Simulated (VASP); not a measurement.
Here is a VASP 6.6.1 calculation.

Contents of INCAR:

```
ALGO = Normal ; EDIFF = 1E-6
ENCUT = 520 ; GGA = PE
ISIF = 2 ; ISMEAR = 0
LASPH = True ; LCHARG = True
LELF = True ; LREAL = False
LVHAR = True ; LWAVE = False
NBANDS = 31 ; NELM = 80
PREC = Accurate ; SIGMA = 0.1
```

KPOINTS

```
k-points
0
Gamma
  6 6 2
```

Contents of POSCAR:

```
Ba2Hf2O
1.0
    4.3327165000      0.0000000000      0.0000000000
   -2.1663582500      3.7522425500      0.0000000000
    0.0000000000      0.0000000000      8.3865713900
Ba Hf O
2 2 1
Direct
    0.0000000000      0.0000000000      0.1951103500
    0.0000000000      0.0000000000      0.8048896500
    0.3333333300      0.6666666700      0.5509101700
    0.6666666700      0.3333333300      0.4490898300
    0.0000000000      0.0000000000      0.5000000000
```

Potentials or basis: VASP PAW PBE potentials, release 64 (Ba_sv, Hf_pv, O).

The run is started by

```bash
$ cat potpaw_PBE.64/Ba_sv/POTCAR potpaw_PBE.64/Hf_pv/POTCAR potpaw_PBE.64/O/POTCAR > POTCAR
$ mpirun -np 1 vasp_std > vasp.out
```

(1) Predict the largest force.

(2) What does it give for the pressure?

(3) Predict the band gap on the k mesh.

Answers

(1) 1.117 eV/Å.

(2) 10.1 GPa.

(3) zero (bands 23 and 24 overlap by 0.02 eV).

Caveat: the k points lie up to 0.37 Å⁻¹ apart; spin-orbit coupling is left out, which moves the levels of the heavy elements; forces of over 1 eV/Å act on the atoms, so gaps and moduli don't describe the material at rest.

Run time: the PBE single point behind this (5 atoms in its input) took 68 s of wall time on one MPI rank of Intel Xeon 6975P-C (Granite Rapids). The host was shared, so the time is rough.
